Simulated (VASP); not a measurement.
# KCl (Fm-3m) in VASP: notebook, part 2 of 3

VASP 6.6.1. Earlier steps stand in the parts before.

**3. Elastic constants, PBE**

Contents of INCAR:

```
SYSTEM = KCl
  PREC = Accurate
  ENCUT = 500
  EDIFF = 1E-8
  ISMEAR = 0
  SIGMA = 0.01
  LREAL = .False.
  LASPH = .True.
  NELM = 120
  ALGO = Normal
  ISIF = 3
  LWAVE = .False.
  LCHARG = .False.
  GGA = PE
  NBANDS = 15
  IBRION = 6
  NFREE = 2
  POTIM = 0.015
  NSW = 1
  GGA_COMPAT = .False.
```

Contents of KPOINTS:

```
Automatic mesh
0
Gamma
  5 5 5
  0 0 0
```

Contents of POSCAR:

```
KCl
1.0
    0.0000000000      3.1464700000      3.1464700000
    3.1464700000      0.0000000000      3.1464700000
    3.1464700000      3.1464700000      0.0000000000
K Cl
1 1
Direct
    0.0000000000      0.0000000000      0.0000000000
    0.5000000000      0.5000000000      0.5000000000
```

Potentials or basis: VASP PAW PBE potentials, release 64 (K_sv, Cl).

Started as:

```bash
$ cat potpaw_PBE.64/K_sv/POTCAR potpaw_PBE.64/Cl/POTCAR > POTCAR
$ mpirun -np 1 vasp_std > vasp.out
```

OUTCAR:

```text
SYSTEM = KCl
   PREC = Accurate
   ENCUT = 500
   EDIFF = 1E-8
   ISMEAR = 0
   LREAL = .False.
   LASPH = .True.
   NELM = 120
   ISIF = 3
   GGA = PE
   IBRION = 6
   NFREE = 2
   POTIM = 0.015
   NSW = 1

 ion  position               nearest neighbor table
   1  0.000  0.000  0.000-   2 3.15   2 3.15   2 3.15   2 3.15   2 3.15   2 3.15
   2  0.500  0.500  0.500-   1 3.15   1 3.15   1 3.15   1 3.15   1 3.15   1 3.15

  LATTYP: Found a face centered cubic cell.
 ALAT       =     6.2929400000

  Lattice vectors:

 A1 = (   0.0000000000,   3.1464700000,   3.1464700000)
 A2 = (   3.1464700000,   0.0000000000,   3.1464700000)
 A3 = (   3.1464700000,   3.1464700000,   0.0000000000)

Analysis of symmetry for initial positions (statically):
=====================================================================
 Subroutine PRICEL returns:
 Original cell was already a primitive cell.

 Routine SETGRP: Setting up the symmetry group for a
 face centered cubic supercell.

 Subroutine GETGRP returns: Found 48 space group operations
 (whereof 48 operations were pure point group operations)
 out of a pool of 48 trial point group operations.

The static configuration has the point symmetry O_h .

Analysis of symmetry for dynamics (positions and initial velocities):
=====================================================================
 Subroutine PRICEL returns:
 Original cell was already a primitive cell.

 Routine SETGRP: Setting up the symmetry group for a
 face centered cubic supercell.

 Subroutine GETGRP returns: Found 48 space group operations
 (whereof 48 operations were pure point group operations)
 out of a pool of 48 trial point group operations.

The dynamic configuration has the point symmetry O_h .

 Subroutine INISYM returns: Found 48 space group operations
 (whereof 48 operations are pure point group operations),
 and found     1 'primitive' translations

----------------------------------------------------------------------------------------

                                     Primitive cell

  volume of cell :      62.3018

  direct lattice vectors                    reciprocal lattice vectors
     0.000000000  3.146470000  3.146470000    -0.158908237  0.158908237  0.158908237
     3.146470000  0.000000000  3.146470000     0.158908237 -0.158908237  0.158908237
     3.146470000  3.146470000  0.000000000     0.158908237  0.158908237 -0.158908237

  length of vectors
     4.449780548  4.449780548  4.449780548     0.275237140  0.275237140  0.275237140

  position of ions in fractional coordinates (direct lattice)
     0.000000000  0.000000000  0.000000000
     0.500000000  0.500000000  0.500000000

[... 117 lines left out ...]
  -------------------------------------------------------------------------------------
  Total        0.2996015      0.2996015      0.2996015      0.0000000      0.0000000     -0.0000000
  in kB        7.7046651      7.7046651      7.7046651      0.0000000      0.0000000     -0.0000000
  external PRESSURE =       7.7046651 kB  Pullay stress =       0.0000000 kB
[... 89 lines left out ...]
  FREE ENERGIE OF THE ION-ELECTRON SYSTEM (eV)
  ---------------------------------------------------
  free  energy   TOTEN  =        -6.7970441211 eV

  energy  without entropy=       -6.7970441211  energy(sigma->0) =       -6.79704412

[... ionic steps 4 to 14 ...]

--------------------------------------- Ionic step       15  -------------------------------------------

 number of electron      16.0000001 magnetization

------------------------ aborting loop because EDIFF is reached ----------------------------------------
[... 67 lines left out ...]
--------------------------------------- Ionic step       17  -------------------------------------------

 number of electron      16.0000001 magnetization

 Free energy of the ion-electron system (eV)
  ---------------------------------------------------
  ext. energy  EPLUGINS =         0.00000000
  ---------------------------------------------------
  free energy    TOTEN  =        -6.80353449 eV

  energy without entropy =       -6.80353449  energy(sigma->0) =       -6.80353449

 E-fermi :  -1.7572     XC(G=0):  -7.5391

 val. band max:       -1.8420006544   @ k =   0.0000   0.0000   0.0000
 cond. band min:       3.3446694593   @ k =   0.0000   0.0000   0.0000
 fundamental gap:      5.1866701137
 Fermi energy:        -1.7572435779

 k-point     1 :       0.0000    0.0000    0.0000
  band No.  band energies     occupation
      1     -29.0400      2.00000
      2     -13.9600      2.00000
      3     -12.5006      2.00000
      4     -12.5006      2.00000
      5     -12.5006      2.00000
      6      -1.8420      2.00000
      7      -1.8420      2.00000
      8      -1.8420      2.00000
      9       3.3447      0.00000
     10       6.5388      0.00000
     11       6.5389      0.00000
     12       6.5389      0.00000
     13       7.4153      0.00000
     14       7.4157      0.00000
[... 334 lines left out ...]
  FREE ENERGIE OF THE ION-ELECTRON SYSTEM (eV)
  ---------------------------------------------------
  free  energy   TOTEN  =        -6.8035344918 eV

  energy  without entropy=       -6.8035344918  energy(sigma->0) =       -6.80353449

 INTERNAL STRAIN TENSORS FROM STRAINED CELLS
 ============================================

 INTERNAL STRAIN TENSOR FOR ION    1 for displacements in x,y,z  (eV/Angst):
          X           Y           Z          XY          YZ          ZX
  --------------------------------------------------------------------------------
  x    -0.00000     0.00000     0.00000     0.00000    -0.00000     0.00000
  y    -0.00000     0.00000    -0.00000     0.00000    -0.00000    -0.00000
  z     0.00000    -0.00000     0.00000    -0.00000     0.00000    -0.00000

 INTERNAL STRAIN TENSORS FROM DISPLACED ATOMS
 ============================================

 INTERNAL STRAIN TENSOR FOR ION    1 for displacements in x,y,z  (eV/Angst):
          X           Y           Z          XY          YZ          ZX
  --------------------------------------------------------------------------------
  x     0.00000     0.00000     0.00000     0.00000     0.00000     0.00000
  y     0.00000     0.00000     0.00000     0.00000     0.00000     0.00000
  z     0.00000     0.00000     0.00000     0.00000     0.00000     0.00000

 INTERNAL STRAIN TENSOR FOR ION    2 for displacements in x,y,z  (eV/Angst):
          X           Y           Z          XY          YZ          ZX
  --------------------------------------------------------------------------------
  x     0.00000     0.00000     0.00000     0.00000     0.00000     0.00000
  y     0.00000     0.00000     0.00000     0.00000     0.00000     0.00000
  z     0.00000     0.00000     0.00000     0.00000     0.00000     0.00000

 Eigenvectors and eigenvalues of the dynamical matrix
 ----------------------------------------------------

   1 f  =    4.210577 THz    26.455836 2PiTHz  140.449731 cm-1    17.413539 meV
             X         Y         Z           dx          dy          dz
      0.000000  0.000000  0.000000    -0.689571   -0.000000   -0.000000
      3.146470  3.146470  3.146470     0.724218   -0.000000    0.000000
[... 21 lines left out ...]
   6 f/i=    0.000192 THz     0.001207 2PiTHz    0.006406 cm-1     0.000794 meV
             X         Y         Z           dx          dy          dz
      0.000000  0.000000  0.000000    -0.014777   -0.044130   -0.722721
      3.146470  3.146470  3.146470    -0.014070   -0.042019   -0.688146

--------------------------------------------------------------------------------------------------------

 ELASTIC MODULI CONTR FROM IONIC RELAXATION (kBar)
 Direction    XX          YY          ZZ          XY          YZ          ZX
 --------------------------------------------------------------------------------
 XX           0.0000      0.0000      0.0000      0.0000      0.0000      0.0000
 YY           0.0000      0.0000      0.0000      0.0000      0.0000      0.0000
 ZZ           0.0000      0.0000      0.0000      0.0000      0.0000      0.0000
 XY           0.0000      0.0000      0.0000      0.0000      0.0000      0.0000
 YZ           0.0000      0.0000      0.0000      0.0000      0.0000      0.0000
 ZX           0.0000      0.0000      0.0000      0.0000      0.0000      0.0000
 --------------------------------------------------------------------------------

 TOTAL ELASTIC MODULI (kBar)
 Direction    XX          YY          ZZ          XY          YZ          ZX
 --------------------------------------------------------------------------------
 XX         453.0291     65.8513     65.8513     -0.0000      0.0000     -0.0000
 YY          65.8513    453.0291     65.8513      0.0000      0.0000      0.0000
 ZZ          65.8513     65.8513    453.0291      0.0000      0.0000     -0.0000
 XY          -0.0000      0.0000      0.0000     64.2059      0.0000      0.0000
 YZ           0.0000      0.0000      0.0000      0.0000     64.2059      0.0000
 ZX          -0.0000      0.0000     -0.0000      0.0000      0.0000     64.2059
 --------------------------------------------------------------------------------
```

OSZICAR:

```text
N       E                     dE             d eps       ncg     rms          rms(c)
DAV:   1     0.994848122875E+02    0.99485E+02   -0.69682E+03   300   0.920E+02
DAV:   2    -0.730304099240E+00   -0.10022E+03   -0.93591E+02   391   0.235E+02
DAV:   3    -0.686751407278E+01   -0.61372E+01   -0.61081E+01   405   0.506E+01
[... 225 lines left out ...]
DAV:   9    -0.680353481546E+01    0.45438E-06   -0.32924E-07   753   0.338E-03    0.233E-02
DAV:  10    -0.680353455221E+01    0.26325E-06   -0.37357E-07   673   0.315E-03    0.141E-02
DAV:  11    -0.680353451194E+01    0.40270E-07   -0.66078E-08   596   0.135E-03    0.988E-03
DAV:  12    -0.680353449437E+01    0.17564E-07   -0.17930E-08   477   0.727E-04    0.703E-03
DAV:  13    -0.680353449180E+01    0.25757E-08   -0.13124E-08   512   0.604E-04
  17 F= -.68035345E+01 E0= -.68035345E+01  d E =-.850248E-35
```

stdout:

```text
POSCAR found type information on POSCAR K Cl
 POSCAR found :  2 types and       2 ions
 scaLAPACK will be used
 LDA part: xc-table for (Slater+PW92), standard interpolation
 POSCAR, INCAR and KPOINTS ok, starting setup
 FFT: planning ... GRIDC
 FFT: planning ... GRID_SOFT
 FFT: planning ... GRID
 WAVECAR not read
 entering main loop
 Found     2 degrees of freedom:
 Adding 6 more for cell shape distortion
 Finite differences POTIM= 0.01500 DOF=   8
 bond charge predicted
 Finite differences progress:
 bond charge predicted
 Finite differences progress:
 bond charge predicted
 Finite differences progress:
 bond charge predicted
 Finite differences progress:
 bond charge predicted
 Finite differences progress:
 bond charge predicted
 Finite differences progress:
 bond charge predicted
 Finite differences progress:
 bond charge predicted
 Finite differences progress:
 bond charge predicted
 Finite differences progress:
 bond charge predicted
 Finite differences progress:
 bond charge predicted
 Finite differences progress:
 bond charge predicted
 Finite differences progress:
 bond charge predicted
 Finite differences progress:
 bond charge predicted
 Finite differences progress:
 bond charge predicted
 Finite differences progress:
 bond charge predicted
 Finite differences progress:
```

Run time: 1.7 min. Hardware: 1 thread of Intel Xeon 6975P-C (Granite Rapids), shared host; peak memory 0.21 GiB.

What came out:

```
Elastic constants C11, C12, C44                         : 46, 7, 6 GPa
Voigt bulk modulus                                      : 20 GPa
Highest phonon frequency at Γ, LO-TO splitting left out : 140 cm⁻¹
```

Phonon frequencies in cm⁻¹ (negative: imaginary):
| q point | frequencies |
| --- | --- |
| (0.000, 0.000, 0.000) | 0 0 0 140 140 140 |

Elastic tensor in Voigt notation (GPa, in the Cartesian axes of the cell as first typed):
```
46  7  7  0  0  0
 7 46  7  0  0  0
 7  7 46  0  0  0
 0  0  0  6  0  0
 0  0  0  0  6  0
 0  0  0  0  0  6
```

Clamped-ion elastic tensor (GPa):
```
46  7  7  0  0  0
 7 46  7  0  0  0
 7  7 46  0  0  0
 0  0  0  6  0  0
 0  0  0  0  6  0
 0  0  0  0  0  6
```

On the elastic constants: the cell is under a pressure of 0.77 GPa, the mean of the first three numbers on OUTCAR's first "in kB" line. By the convention of its IBRION = 6 tables, VASP leaves the pressure out of the nine constants of the upper-left block (C11, C12, …, C33). The slopes of stress against strain, which give the moduli and decide stability, include it. So 0.77 GPa was added to those nine, and the others, such as C44, are unchanged. That makes C11 46 GPa in place of 45, and the Voigt bulk modulus 20 GPa in place of 19. The table in the OUTCAR excerpt is as VASP printed it.

**4. Dielectric tensor, LDA**

Contents of INCAR:

```
SYSTEM = KCl
ALGO = Normal
EDIFF = 1E-8
ENCUT = 400
GGA = CA
GGA_COMPAT = .False.
ISIF = 2
ISMEAR = 0
LASPH = .True.
LCHARG = .False.
LEPSILON = .True.
LREAL = .False.
LWAVE = .False.
NELM = 120
PREC = Accurate
SIGMA = 0.01
```

Contents of KPOINTS:

```
k-points
0
Gamma
  7 7 7
  0 0 0
```

POSCAR is that of step 3.

Potentials or basis: VASP PAW LDA potentials, release 64 (K_sv, Cl).

Started as:

```bash
$ cat potpaw_LDA.64/K_sv/POTCAR potpaw_LDA.64/Cl/POTCAR > POTCAR
$ mpirun -np 1 vasp_std > vasp.out
```

OUTCAR:

```text
SYSTEM = KCl
   EDIFF = 1E-8
   ENCUT = 400
   GGA = CA
   ISIF = 2
   ISMEAR = 0
   LASPH = .True.
   LEPSILON = .True.
   LREAL = .False.
   NELM = 120
   PREC = Accurate

 ion  position               nearest neighbor table
   1  0.000  0.000  0.000-   2 3.15   2 3.15   2 3.15   2 3.15   2 3.15   2 3.15
   2  0.500  0.500  0.500-   1 3.15   1 3.15   1 3.15   1 3.15   1 3.15   1 3.15

  LATTYP: Found a face centered cubic cell.
 ALAT       =     6.2929400000

  Lattice vectors:

 A1 = (   0.0000000000,   3.1464700000,   3.1464700000)
 A2 = (   3.1464700000,   0.0000000000,   3.1464700000)
 A3 = (   3.1464700000,   3.1464700000,   0.0000000000)

Analysis of symmetry for initial positions (statically):
=====================================================================
 Subroutine PRICEL returns:
 Original cell was already a primitive cell.

 Routine SETGRP: Setting up the symmetry group for a
 face centered cubic supercell.

 Subroutine GETGRP returns: Found 48 space group operations
 (whereof 48 operations were pure point group operations)
 out of a pool of 48 trial point group operations.

The static configuration has the point symmetry O_h .

Analysis of symmetry for dynamics (positions and initial velocities):
=====================================================================
 Subroutine PRICEL returns:
 Original cell was already a primitive cell.

 Routine SETGRP: Setting up the symmetry group for a
 face centered cubic supercell.

 Subroutine GETGRP returns: Found 48 space group operations
 (whereof 48 operations were pure point group operations)
[... 473 lines left out ...]
  free  energy   TOTEN  =        -7.3699259434 eV

  energy  without entropy=       -7.3699259434  energy(sigma->0) =       -7.36992594

 HEAD OF MICROSCOPIC STATIC DIELECTRIC TENSOR (INDEPENDENT PARTICLE, excluding Hartree and local field effects)
 ------------------------------------------------------
           2.691957     0.000000     0.000000
           0.000000     2.691957     0.000000
          -0.000000     0.000000     2.691957
 ------------------------------------------------------

 Free energy of the ion-electron system (eV)
  ---------------------------------------------------
  ---------------------------------------------------
  free energy    TOTEN  =        -0.26455659 eV

  energy without entropy =       -0.26455659

------------------------ aborting loop because EDIFF is reached ----------------------------------------

--------------------------------------- Ionic step        2  -------------------------------------------

------------------------ aborting loop because EDIFF is reached ----------------------------------------

--------------------------------------- Ionic step        3  -------------------------------------------

 Free energy of the ion-electron system (eV)
  ---------------------------------------------------
  ---------------------------------------------------
  free energy    TOTEN  =        -0.26455782 eV

  energy without entropy =       -0.26455782

------------------------ aborting loop because EDIFF is reached ----------------------------------------

 PIEZOELECTRIC TENSOR FIELD DIRECTION 3  (e Angst)
 -----------------------------------------------------------------------------
    -0.00008  0.00000  0.00000           ( -0.00000  0.00000  0.00000)
     0.00000 -0.00008 -0.00000           (  0.00000 -0.00000  0.00000)
     0.00000  0.00000 -0.00073           (  0.00000  0.00000  0.00000)

 PIEZOELECTRIC TENSOR FIELD DIRECTION 3  (C/m^2)
 -----------------------------------------------------------------------------
    -0.00002  0.00000  0.00000
     0.00000 -0.00002 -0.00000
     0.00000  0.00000 -0.00019

 MACROSCOPIC STATIC DIELECTRIC TENSOR (including local field effects in DFT)
 ------------------------------------------------------
           2.398084    -0.000000    -0.000000
          -0.000000     2.398084     0.000000
          -0.000000     0.000000     2.398084
 ------------------------------------------------------

 PIEZOELECTRIC TENSOR (including local field effects)  for field in x, y, z        (e  Angst)
          XX          YY          ZZ          XY          YZ          ZX
  --------------------------------------------------------------------------------
  x     0.00000     0.00000     0.00000     0.00000     0.00000     0.00000
  y     0.00000     0.00000     0.00000     0.00000     0.00000     0.00000
  z     0.00000     0.00000     0.00000     0.00000     0.00000     0.00000

 PIEZOELECTRIC TENSOR (including local field effects)  for field in x, y, z        (C/m^2)
          XX          YY          ZZ          XY          YZ          ZX
  --------------------------------------------------------------------------------
  x     0.00000     0.00000     0.00000     0.00000     0.00000     0.00000
  y     0.00000     0.00000     0.00000     0.00000     0.00000     0.00000
  z     0.00000     0.00000     0.00000     0.00000     0.00000     0.00000

 BORN EFFECTIVE CHARGES (including local field effects) (in |e|, cummulative output)
 ---------------------------------------------------------------------------------
 ion    1
    1     1.12366     0.00000     0.00000
    2    -0.00000     1.12366     0.00000
    3     0.00000     0.00000     1.12366
 ion    2
    1    -1.12366    -0.00000     0.00000
    2     0.00000    -1.12366     0.00000
    3     0.00000     0.00000    -1.12366
```

stdout:

```text
POSCAR found type information on POSCAR K Cl
 POSCAR found :  2 types and       2 ions
 scaLAPACK will be used
 LDA part: xc-table for (Slater(with rela. corr.)+CA(PZ))
 , standard interpolation
 POSCAR, INCAR and KPOINTS ok, starting setup
 FFT: planning ... GRIDC
 FFT: planning ... GRID_SOFT
 FFT: planning ... GRID
 WAVECAR not read
 entering main loop
 Linear response reoptimize wavefunctions to high precision
 Linear response G [H, r] |phi>, progress :
  Direction:   1
 Linear response G [H, r] |phi>, progress :
  Direction:   2
 Linear response G [H, r] |phi>, progress :
  Direction:   3
 Linear response to external field (no local field effect), progress :
  Direction:   1
 dielectric tensor                  component  1 :     2.895     0.200     0.102
 Linear response to external field (no local field effect), progress :
  Direction:   2
 dielectric tensor                  component  2 :     0.200     2.705    -0.142
 Linear response to external field (no local field effect), progress :
  Direction:   3
 dielectric tensor                  component  3 :     0.102    -0.142     2.475
 Linear response to external field, progress :
  Direction:   1
 dielectric tensor                  component  1 :     2.398     0.134     0.043
 Linear response to external field, progress :
  Direction:   2
 dielectric tensor                  component  2 :     0.089     2.398    -0.045
 Linear response to external field, progress :
  Direction:   3
 dielectric tensor                  component  3 :    -0.003     0.047     2.398
 Born effective charges drift removed
```

It took 6.2 min on 1 thread of AMD EPYC 7R43 (Zen 3), shared host; peak memory 0.15 GiB.

What came out:

| Property | Result |
| --- | --- |
| Band gap on the k mesh | 4.75 eV |
| Electronic dielectric tensor (diagonal) | 2.40 |
| Born charges (mean of the diagonal) | K +1.12; Cl -1.12 e |

Electronic dielectric tensor:
```
2.40 0.00 0.00
0.00 2.40 0.00
0.00 0.00 2.40
```

Born effective charge tensors (e):
atom 1, K
```
1.12 0.00 0.00
0.00 1.12 0.00
0.00 0.00 1.12
```
atom 2, Cl
```
-1.12  0.00  0.00
 0.00 -1.12  0.00
 0.00  0.00 -1.12
```

Caveat: an odd mesh through Γ misses points on the zone boundary, where band edges can lie. LDA gaps usually lie below the measured ones, often by a third to a half.

(Continued in part 3 of 3.)
